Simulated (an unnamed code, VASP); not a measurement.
## One calculation of Se, two programs

The input INCAR:

```
PREC     = Accurate       # precision mode
ENCUT    = 520            # plane-wave cutoff, eV
EDIFF    = 1E-6           # SCF threshold, eV
ISMEAR   = 0              # smearing method
SIGMA    = 0.02           # smearing width, eV
LREAL    = False          # projectors in reciprocal space
LASPH    = True           # aspherical terms in the spheres
NELM     = 60             # most SCF steps
ALGO     = Normal         # electronic algorithm
ISIF     = 2              # what is computed and relaxed
LWAVE    = False          # write WAVECAR
LCHARG   = False          # write CHGCAR
GGA      = PS             # functional
IBRION   = 2              # ionic algorithm
NSW      = 60             # ionic steps
EDIFFG   = -0.008         # ionic threshold
KPAR     = 4
```

The input KPOINTS:

```
regular mesh
0
Gamma
  12 12 8
```

Contents of POSCAR:

```
Se
1.0
    4.2807770859      0.0000000000      0.0000000000
   -2.1403885430      3.7072617044      0.0000000000
    0.0000000000      0.0000000000      5.4287523042
Se
3
Direct
    0.2290308013      0.0000000000      0.1666666667
    0.0000000000      0.2290308013      0.8333333333
    0.7709691987      0.7709691987      0.5000000000
```

Input for the unnamed code:

```yaml
crystal:
  lattice:
    - [4.2807770859, 0.0, 0.0]
    - [-2.140388543, 3.7072617044, 0.0]
    - [0.0, 0.0, 5.4287523042]
  atoms:
    - { symbol: Se, position: [0.2290308013, 0.0, 0.1666666667] }
    - { symbol: Se, position: [0.0, 0.2290308013, 0.8333333333] }
    - { symbol: Se, position: [0.7709691987, 0.7709691987, 0.5] }
basis:
  ecutwfc: 420
kpoints:
  mp_grid: { grid: [12, 12, 8] }
hamiltonian:
  xc: pbesol
scf:
  occupations: { method: gaussian, width: 0.02 }
output:
  forces: true
  stress: true
  eigenvalues: true
relax:
  adjacent_minimum: "off"
  f_tol: 0.008
  max_steps: 40
```

Change from the starting cell: equal strain along all axes, cell held, atoms relaxed: +6.0 %.

Alike in both runs: task relaxation of the atoms; functional PBEsol; k mesh 12 × 12 × 8; occupations gaussian, width 0.02 eV; no spin polarisation.

|  | VASP | unnamed code |
| --- | --- | --- |
| version | VASP 6.6.1 | unnamed code |
| potentials or method | VASP PAW PBE potentials, release 64 (Se) | scalar-relativistic, plane waves, PAW |
| plane-wave cutoff (eV) | 520 | 420 |
| valence electrons in the cell | 18 | 48 |

|  | VASP | unnamed code | unnamed code less VASP |
| --- | --- | --- | --- |
| gap on the k mesh at the Fermi level, each at its own relaxed structure (eV) | 0.19 | 0.20 | +0.003 |

VASP's potentials were made for PBE, not for PBEsol. VASP's potentials hold 18 valence electrons a cell and the unnamed code's 48, so a difference there can come from the potentials and not from the codes. The unnamed code's warnings: stress scf threshold loose.

Time and hardware:

|  | unnamed code | VASP |
| --- | --- | --- |
| wall time | 25 s | not given |
| run on | 1 thread | 4 cores (one MPI rank each) |
| processor | AMD EPYC 9R45 (Zen 5) | Intel Xeon Platinum 8375C (Ice Lake) |
| launch command | `dft run input.yaml --threads 1 --pin off --max-ram 2560MiB --backend cpu --events-out ev --progress --plain --runs-dir out` | `mpirun -np 4 vasp_std > vasp.out` |

Each run was timed once on a host shared with other jobs, which can slow it. The unnamed code's time covers its whole relaxation, of 4 steps. The unnamed code was a development build.
